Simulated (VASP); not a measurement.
# Li2TaCoCuC2N2 (an interface model) in VASP: single point with r2SCAN

Aim: the single point of Li2TaCoCuC2N2 (an interface model) with r2SCAN.

Program: VASP 6.6.1. These are calculated values, not measurements. Logs are shortened: lines on timing, memory, paths and dates and some standing lists are left out, and cuts for length are marked.

## (1) The cell of the first run

The cell holds layers of an interface, 9 atoms: a = 5.478 Å, b = 2.952 Å, c = 6.448 Å, α = 86.89°, β = 92.06°, γ = 103.10°.

## (2) Single point, r2SCAN

POSCAR

```
Li2TaCoCuC2N2
1.0
   -5.4760280000      0.0972650000      0.0995770000
    0.7189610000      2.8623400000     -0.0795590000
    0.1175690000      0.1516370000     -6.4446940000
Co Li C Ta Cu N
1 2 2 1 1 2
Direct
    0.9073580000      0.8872940000      0.7765450000
    0.4157340000      0.6375060000      0.9050420000
    0.4177840000      0.1417170000      0.6378810000
    0.1572310000      0.5164920000      0.7196520000
    0.6675330000      0.2693310000      0.8414220000
    0.0796950000      0.3323480000      0.4082090000
    0.6221410000      0.6096500000      0.1733490000
    0.2645670000      0.4325830000      0.1129600000
    0.9596370000      0.7878600000      0.2260510000
```

INCAR.step1

```
PREC = Accurate
ENCUT = 720
ISMEAR = -1
SIGMA = 0.1
LREAL = False
LASPH = True
NELM = 120
NBANDS = 38
GGA = PE
ALGO = Normal
EDIFF = 1E-5
LWAVE = True
LCHARG = False
GGA_COMPAT = False
```

INCAR.step2

```
PREC = Accurate
ENCUT = 720
EDIFF = 1E-6
ISMEAR = -1
SIGMA = 0.1
LREAL = False
LASPH = True
NELM = 120
ALGO = Normal
ISIF = 2
LWAVE = False
LCHARG = True
METAGGA = R2SCAN
LMIXTAU = True
LELF = True
LVHAR = True
NBANDS = 38
ISTART = 1
GGA_COMPAT = False
```

KPOINTS

```
Automatic mesh
0
Gamma
  4 6 3
  0.5 0.5 0.5
```

Potentials or basis: VASP PAW PBE potentials, release 64 (Co, Li_sv, C, Ta_pv, Cu, N).

Launch:

```console
cat potpaw_PBE.64/Co/POTCAR potpaw_PBE.64/Li_sv/POTCAR potpaw_PBE.64/C/POTCAR potpaw_PBE.64/Ta_pv/POTCAR potpaw_PBE.64/Cu/POTCAR potpaw_PBE.64/N/POTCAR > POTCAR
cp INCAR.step1 INCAR
mpirun -np 1 vasp_std > vasp.out
cp INCAR.step2 INCAR
mpirun -np 1 vasp_std > vasp.out
```

OUTCAR:

```text
PREC = Accurate
   ENCUT = 720
   EDIFF = 1E-6
   ISMEAR = -1
   LREAL = False
   LASPH = True
   NELM = 120
   ISIF = 2
   METAGGA = R2SCAN
   ISTART = 1

 ion  position               nearest neighbor table
   1  0.907  0.887  0.777-   5 1.98   4 1.99   5 2.02   4 2.07   6 2.74   2 2.77   6 3.24
   2  0.416  0.638  0.905-   8 1.62   4 1.80   5 2.01   7 2.04   5 2.08   3 2.21   3 2.32   1 2.77

   3  0.418  0.142  0.638-   5 1.85   4 2.09   4 2.12   2 2.21   2 2.32   6 2.47   6 3.08
   4  0.157  0.516  0.720-   2 1.80   1 1.99   1 2.07   3 2.09   6 2.11   3 2.12
   5  0.668  0.269  0.841-   3 1.85   1 1.98   2 2.01   1 2.02   2 2.08
   6  0.080  0.332  0.408-   9 1.95   9 2.02   4 2.11   8 2.16   3 2.47   1 2.74   3 3.08   7 3.13
                             1 3.24
   7  0.622  0.610  0.173-   9 1.83   8 1.94   2 2.04   6 3.13
   8  0.265  0.433  0.113-   2 1.62   7 1.94   6 2.16
   9  0.960  0.788  0.226-   7 1.83   6 1.95   6 2.02

  LATTYP: Found a triclinic cell.
 ALAT       =     5.6026198264
 B/A-ratio  =     2.3043555513
 C/A-ratio  =     1.7245976551
 COS(alpha) =     0.0035428608
 COS(beta)  =     0.6687017440
 COS(gamma) =     0.7316088233

  Lattice vectors:

 A1 = (   4.7570670000,  -2.9596050000,  -0.0200180000)
 A2 = (  11.0696250000,  -0.0428930000,  -6.6438480000)
 A3 = (   3.9205370000,  -5.9735820000,   6.5042350000)

Analysis of symmetry for initial positions (statically):
=====================================================================
 Subroutine PRICEL returns:
 Original cell was already a primitive cell.

 Routine SETGRP: Setting up the symmetry group for a
 triclinic supercell.

 Subroutine GETGRP returns: Found  1 space group operations
 (whereof  1 operations were pure point group operations)
 out of a pool of  2 trial point group operations.

The static configuration has the point symmetry C_1 .

Analysis of symmetry for dynamics (positions and initial velocities):
=====================================================================
 Subroutine PRICEL returns:
 Original cell was already a primitive cell.

 Routine SETGRP: Setting up the symmetry group for a
 triclinic supercell.

 Subroutine GETGRP returns: Found  1 space group operations
 (whereof  1 operations were pure point group operations)
 out of a pool of  2 trial point group operations.

The dynamic configuration has the point symmetry C_1 .

 Subroutine INISYM returns: Found  1 space group operations
[... 117 lines left out ...]
   ISIF   =      2    stress and relaxation
   ISYM   =      2    0-nonsym 1-usesym 2-fastsym
   POTIM  = 0.5000    time-step for ionic-motion
   TEBEG  =    0.0;   TEEND  =   0.0 temperature during run
   PSTRESS=    0.0 pullay stress
   NELECT =      55.0000    total number of electrons
   NUPDOWN=      -1.0000    fix difference up-down
   EMIN   =  10.00;   EMAX   =-10.00  energy-range for DOS
   EFERMI =   0.00;   METHOD = LEGACY
   ISMEAR =    -1;   SIGMA  =   0.10  broadening in eV -4-tet -1-fermi 0-gaus
   EFERMI_NEDOS =   21; number of points for ismear=-14 and -15
   IALGO  =     38    algorithm
   IMIX   =      4    mixing-type and parameters
     AMIX     =   0.40;   BMIX     =  1.00
     AMIX_MAG =   1.60;   BMIX_MAG =  1.00
  volume/ion in A,a.u.               =      11.26        76.01
  Fermi-wavevector in a.u.,A,eV,Ry     =   1.335210  2.523181 24.256265  1.782785
  Thomas-Fermi vector in A             =   2.463932
   LORBIT       =      0    0 simple, 1 ext, 2 COOP (PROOUT), +10 PAW based schemes
   METAGGA = R2SCAN    functional components
   LHFCALC =     F    Hartree Fock is set to
   AEXX    =    0.0000 exact exchange contribution
   IVDW    =     0    specifies the selected vdW correction
   LEPSILON=     F    determine dielectric tensor
   LRPA    =     F    only Hartree local field effects (RPA)
 non-spin polarized calculation
  energy-cutoff  :      720.00
  volume of cell :      101.38
 maximum number of plane-waves:      4472
   NGX = 23   NGY = 13   NGZ = 29

 number of electron      54.9999990 magnetization

 Free energy of the ion-electron system (eV)
  ---------------------------------------------------
  ext. energy  EPLUGINS =         0.00000000
  ---------------------------------------------------
  free energy    TOTEN  =      -106.98350320 eV

  energy without entropy =     -106.78830935  energy(sigma->0) =     -106.88590627

 E-fermi :   4.4064     XC(G=0): -11.6650

 val. band max:        4.3996990066   @ k =  -0.1250   0.2500   0.1667
 cond. band min:       4.4073348499   @ k =  -0.3750   0.4167   0.5000
 fundamental gap:      0.0076358433
 Fermi energy:         4.4064465092

 k-point     1 :       0.1250    0.0833    0.1667
  band No.  band energies     occupation
      1     -42.4711      2.00000
      2     -41.0613      2.00000
      3     -31.6721      2.00000
      4     -31.4500      2.00000
      5     -31.3411      2.00000
      6     -11.8360      2.00000
[... 973 lines left out ...]
     37      10.6417      0.00000
     38      11.8180      0.00000

 [... further k-points ...]

------------------------ aborting loop because EDIFF is reached ----------------------------------------

  FORCE on cell =-STRESS in cart. coord.  units (eV):
  Direction    XX          YY          ZZ          XY          YZ          ZX
  --------------------------------------------------------------------------------------
  -------------------------------------------------------------------------------------
  Total        2.5601580     -0.1447252      2.5266682     -1.0518683      0.3334822      7.9661499
  in kB       40.4611941     -2.2872622     39.9319155    -16.6239137      5.2704126    125.8984531
  external PRESSURE =      26.0352825 kB  Pullay stress =       0.0000000 kB

 VOLUME and BASIS-vectors are now :
 -----------------------------------------------------------------------------
  energy-cutoff  :      720.00
  volume of cell :      101.38
      direct lattice vectors                 reciprocal lattice vectors
    -5.476028000  0.097265000  0.099577000    -0.181844740  0.045613287 -0.002244116
     0.718961000  2.862340000 -0.079559000     0.006332244  0.348004779  0.008303711
     0.117569000  0.151637000 -6.444694000    -0.002887855 -0.003591308 -0.155303587

 POSITION                                       TOTAL-FORCE (eV/Angst)
 -----------------------------------------------------------------------------------
     -4.23949      2.74574     -4.98484         0.945403     -0.560914     -0.671370
     -1.71182      2.00243     -5.84204        -1.217078      1.438714      2.000900
     -2.11091      0.54300     -4.08062        -0.469800     -0.393617      0.581412
     -0.40505      1.60279     -4.66337         2.225077     -0.130096      2.249632
     -3.36287      0.96344     -5.37766        -3.167218      0.952521     -0.375806
     -0.14947      1.02094     -2.64929         1.430578      0.408819      4.054392
     -2.94817      1.83182     -1.10373         0.538929     -0.569308     -0.323242
     -1.12449      1.28106     -0.73606        -0.857900     -0.433973     -5.243826
     -4.66198      2.38274     -1.42395         0.572008     -0.712147     -2.272091
 -----------------------------------------------------------------------------------
    total drift:                               -0.000905     -0.061454     -0.045223

  FREE ENERGIE OF THE ION-ELECTRON SYSTEM (eV)
  ---------------------------------------------------
  free  energy   TOTEN  =      -106.9835031984 eV

  energy  without entropy=     -106.7883093503  energy(sigma->0) =     -106.88590627
```

Wall time 34 min (1 thread of Intel Xeon 8259CL, shared host); peak memory 0.47 GiB.

What came out:

* Free energy: -106.9835 eV
* Pressure: 2.6 GPa
* Largest force: 5.331 eV/Å
* Band gap on the k mesh: zero (an odd number of electrons rules out a gap without spin polarisation)

Forces on the atoms (eV/Å):
```
Co   0.945 -0.561 -0.671
Li  -1.217  1.439  2.001
Li  -0.470 -0.394  0.581
C    2.225 -0.130  2.250
C   -3.167  0.953 -0.376
Ta   1.431  0.409  4.054
Cu   0.539 -0.569 -0.323
N   -0.858 -0.434 -5.244
N    0.572 -0.712 -2.272
```

Stress tensor (GPa, compression positive):
```
 4.05 -1.66 12.59
-1.66 -0.23  0.53
12.59  0.53  3.99
```

Levels at points of the mesh, in eV from the Fermi level:
```csv
k point,band 23,band 24,band 25,band 26,band 27,band 28,band 29,band 30,band 31,band 32
"(0.12, 0.08, 0.17)",-1.40,-1.17,-0.93,-0.42,-0.31,0.29,0.53,0.81,1.72,2.48
```

Caveat: the k points lie up to 0.36 Å⁻¹ apart, too coarse for converged energies and pressures of a metal; the PAW data sets were made with another functional, which shifts forces and pressure a little; spin-orbit coupling is left out, which moves the levels of the heavy elements; an odd number of electrons without spin polarisation forces a metal; a magnetic or distorted state may lie lower; the run has no spin polarisation. With open d or f shells a metallic result of r2SCAN can be an artefact of self-interaction; +U or a hybrid may open a gap.
